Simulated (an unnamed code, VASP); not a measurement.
Two plane-wave programs on C

File POSCAR:

```
C
1.0
    2.4737402487      0.0000000000      0.0000000000
   -1.2368701244      2.1423218978      0.0000000000
    0.0000000000      0.0000000000      4.1189829197
C
4
Direct
    0.3333333333      0.6666666667     -0.0000837947
    0.6666666667      0.3333333333      0.4999162053
    0.3333333333      0.6666666667      0.3740837947
    0.6666666667      0.3333333333      0.8740837947
```

File INCAR.step1:

```
ALGO = Normal
EDIFF = 1E-5
ENCUT = 520
GGA = PE
ISIF = 2
ISMEAR = 0
LASPH = True
LCHARG = False
LREAL = False
LWAVE = True
NBANDS = 16
NELM = 100
PREC = Accurate
SIGMA = 0.01
```

INCAR.step2

```
ALGO = Normal
EDIFF = 1E-7
ENCUT = 520
GGA = PE
HFSCREEN = 0.2079
ISIF = 2
ISMEAR = 0
ISTART = 1
LASPH = True
LCHARG = False
LHFCALC = True
LREAL = False
LWAVE = False
NBANDS = 16
NELM = 100
PREC = Accurate
PRECFOCK = Normal
SIGMA = 0.01
```

File KPOINTS:

```
k-points
0
Gamma
  9 9 4
```

Input for the unnamed code:

```yaml
crystal:
  lattice:
    - [2.4737402487, 0.0, 0.0]
    - [-1.2368701244, 2.1423218978, 0.0]
    - [0.0, 0.0, 4.1189829197]
  atoms:
    - { symbol: C, position: [0.3333333333, 0.6666666667, -8.37947e-05] }
    - { symbol: C, position: [0.6666666667, 0.3333333333, 0.4999162053] }
    - { symbol: C, position: [0.3333333333, 0.6666666667, 0.3740837947] }
    - { symbol: C, position: [0.6666666667, 0.3333333333, 0.8740837947] }
basis:
  ecutwfc: 420
kpoints:
  mp_grid: { grid: [9, 9, 4] }
  band_path:
    path:
      - [0.0, 0.0, 0.0]
      - [0.0, 0.0, 0.0]
      - [0.5, 0.0, 0.0]
      - [0.5, 0.0, 0.0]
      - [0.3333333333, 0.3333333333, 0.0]
      - [0.0, 0.0, 0.5]
    npoints: 1
hamiltonian:
  xc: hse06
  pseudopotentials: { kind: paw, paw: { folder: soft_1 } }
scf:
  occupations: { method: fixed }
  n_extra_bands: 6
output:
  eigenvalues: true
```

Alike in both runs: task single point; functional HSE06; k mesh 9 × 9 × 4; no spin polarisation.

|  | VASP | unnamed code |
| --- | --- | --- |
| version | VASP 6.6.1 | unnamed code |
| potentials or method | VASP PAW PBE potentials, release 64 (C) | scalar-relativistic, plane waves, PAW |
| plane-wave cutoff (eV) | 520 | 420 |
| occupations | gaussian, width 0.01 eV | fixed |
| valence electrons in the cell | 16 | 16 |

The unnamed code gave:

| Property | Result |
| --- | --- |
| gap on the k mesh at the Fermi level (eV) | 4.23 |
| least direct gap on the mesh (eV) | 6.38 |

Q: Estimate VASP's values.

A: gap on the k mesh at the Fermi level (eV): 4.21; least direct gap on the mesh (eV): 6.37.

Run times:

- unnamed code: 12 s of wall time on 4 threads of an Arm Neoverse V1, started by `dft run input.yaml --threads 4 --pin off --max-ram 10240MiB --backend cpu --events-out ev --progress --plain --runs-dir out`.

Each time is that of a single run on a shared host, so it is rough. A run may also have computed things that aren't shown. The unnamed code was a development build.
